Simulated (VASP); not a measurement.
A run of VASP 6.6.1 is set up as follows.

INCAR

```
PREC = Accurate ; ENCUT = 520
EDIFF = 1E-7 ; ISMEAR = -1
SIGMA = 0.1 ; LREAL = F
LASPH = T ; NELM = 100
ALGO = Normal ; ISIF = 2
LWAVE = F ; LCHARG = F
GGA = PE ; NBANDS = 11
```

File KPOINTS:

```
regular mesh
0
Gamma
  15 15 15
```

The input POSCAR:

```
Sr
1.0
    0.0000000000      2.8931901215      2.8931901215
    2.8931901215      0.0000000000      2.8931901215
    2.8931901215      2.8931901215      0.0000000000
Sr
1
Direct
    0.0000000000      0.0000000000      0.0000000000
```

Potentials or basis: VASP PAW PBE potentials, release 64 (Sr_sv).

Launch:

```sh
$ cat potpaw_PBE.64/Sr_sv/POTCAR > POTCAR
$ mpirun -np 1 vasp_std > vasp.out
```

Task: What does it give for the pressure?

Result: 1.9 GPa.

The PBE single point behind this took 22 s (wall time) on one MPI rank of Intel Xeon 8481C. The host was shared with other jobs.
